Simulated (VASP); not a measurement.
**NdBeF2: single point with PBE**

The system is NdBeF2.

```
CELL_PARAMETERS angstrom
4.18084 0.00000 0.00000
-2.09042 3.62072 0.00000
0.00000 0.00000 6.19177
ATOMIC_POSITIONS crystal
Nd 0.00000 0.00000 0.00000
Be 0.00000 0.00000 0.50000
F 0.33333 0.66667 0.00000
F 0.66667 0.33333 0.00000
```

```yaml
Program: VASP 6.6.1
Task: single point
Functional: PBE
Potentials_or_basis: VASP PAW PBE potentials, release 64 (Nd, Be, F)
Cutoff: 600 eV
k_mesh: 12 × 12 × 8
Occupations: gaussian, width 0.1 eV
Spin: no spin polarisation
Dipole_correction: no
Further_INCAR_settings: ALGO = Normal; EDIFF = 1e-06; NBANDS = 23
```

```
Pressure               : -0.6 GPa
Band gap on the k mesh : zero (bands 15 and 16 overlap by 0.06 eV)
```

Stress tensor (GPa, compression positive):
```
-0.48  0.00  0.00
 0.00 -0.48  0.00
 0.00  0.00 -0.81
```

Levels at points of the mesh, in eV from the Fermi level:
| k point | band 10 | band 11 | band 12 | band 13 | band 14 | band 15 | band 16 | band 17 | band 18 | band 19 |
| --- | --- | --- | --- | --- | --- | --- | --- | --- | --- | --- |
| (0.00, 0.00, 0.00) | -5.01 | -4.39 | -4.39 | -3.66 | -0.06 | -0.02 | -0.02 | 0.02 | 0.27 | 0.27 |
| (0.50, 0.00, 0.00) | -5.47 | -5.38 | -5.20 | -2.27 | -0.20 | -0.05 | 0.01 | 0.04 | 0.10 | 0.28 |
| (0.00, 0.00, 0.50) | -5.01 | -4.39 | -4.39 | -2.88 | -0.96 | -0.02 | -0.02 | 0.02 | 0.17 | 0.28 |
| (0.50, 0.00, 0.50) | -5.48 | -5.37 | -5.20 | -1.52 | -0.15 | 0.01 | 0.04 | 0.10 | 0.12 | 0.14 |

Wall time 6.8 min on 1 thread of Intel Xeon 8481C, with other jobs on the host, peak memory 0.45 GiB.

Caveat: spin-orbit coupling is left out, which moves the levels of the heavy elements; the run has no spin polarisation; semilocal functionals describe open f shells poorly, which spoils levels, moments and volumes. With open d or f shells a metallic result of PBE can be an artefact of self-interaction; +U or a hybrid may open a gap.
